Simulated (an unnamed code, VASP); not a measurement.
# One calculation of SnO, two programs

The input POSCAR:

```
SnO
1.0
    3.3550050000      0.0000000000      0.0000000000
    0.0000000000      5.6741040000      0.0000000000
    0.0000000000      0.0000000000      4.2219700000
Sn O
2 2
Direct
    0.0000000000      0.2319090000      0.5131440000
    0.5000000000      0.7680910000      0.0131440000
    0.0000000000      0.8912500000      0.7368570000
    0.5000000000      0.1087500000      0.2368570000
```

INCAR.step1

```
SYSTEM = SnO
PREC     = Accurate       ! precision mode
ENCUT    = 660            ! plane-wave cutoff, eV
ISMEAR   = 0              ! smearing method
SIGMA    = 0.01           ! smearing width, eV
LREAL    = .FALSE.        ! projectors in reciprocal space
LASPH    = .TRUE.         ! aspherical terms in the spheres
NELM     = 120            ! most SCF steps
NBANDS   = 28             ! bands
GGA      = PE             ! functional
ALGO     = Normal         ! electronic algorithm
EDIFF    = 1E-5           ! SCF threshold, eV
LWAVE    = .TRUE.         ! write WAVECAR
LCHARG   = .FALSE.        ! write CHGCAR
GGA_COMPAT= .FALSE.
```

INCAR.step2

```
SYSTEM = SnO
PREC     = Accurate       ! precision mode
ENCUT    = 660            ! plane-wave cutoff, eV
EDIFF    = 1E-6           ! SCF threshold, eV
ISMEAR   = 0              ! smearing method
SIGMA    = 0.01           ! smearing width, eV
LREAL    = .FALSE.        ! projectors in reciprocal space
LASPH    = .TRUE.         ! aspherical terms in the spheres
NELM     = 120            ! most SCF steps
ALGO     = Normal         ! electronic algorithm
ISIF     = 2              ! what is computed and relaxed
LWAVE    = .FALSE.        ! write WAVECAR
LCHARG   = .TRUE.         ! write CHGCAR
METAGGA  = R2SCAN         ! meta-GGA
LMIXTAU  = .TRUE.       
LELF     = .TRUE.         ! ELF
LVHAR    = .TRUE.       
NBANDS   = 28             ! bands
ISTART   = 1            
GGA_COMPAT= .FALSE.
```

KPOINTS

```
Automatic mesh
0
G
  4 2 4
  0 0 0
```

Input for the unnamed code:

```yaml
crystal:
  lattice:
    bravais: orthorhombic
    a: 3.355005
    b: 5.674104
    c: 4.22197
  space_group: 31
  setting:
    hermann_mauguin: Pmn21
  atoms:
    - { symbol: Sn, position: [0.0, 0.231909, 0.513144] }
    - { symbol: O, position: [0.0, 0.89125, 0.736857] }
basis:
  ecutwfc: 517.016338673772
kpoints:
  mp_grid:
    grid: [4, 2, 4]
hamiltonian:
  xc: r2scan
scf:
  max_iter: 95
  convergence:
    dr2_threshold: 1.0e-09
  occupations:
    method: fixed
output:
  eigenvalues: true
```

Alike in both runs: task single point; functional r2SCAN; k mesh 4 × 2 × 4; no spin polarisation.

|  | VASP | unnamed code |
| --- | --- | --- |
| version | VASP 6.6.1 | unnamed code |
| potentials or method | VASP PAW PBE potentials, release 64 (Sn_d, O), cutoff 660 eV | plane waves, PAW |
| occupations | gaussian, width 0.01 eV | fixed |
| valence electrons in the cell | 40 | 40 |

```tsv
	VASP	unnamed code	unnamed code less VASP
gap on the k mesh at the Fermi level (eV)	2.20	2.21	+0.010
```

VASP's potentials were made for PBE, not for r2SCAN.

The k mesh is coarse, so the values compare programs but aren't converged.
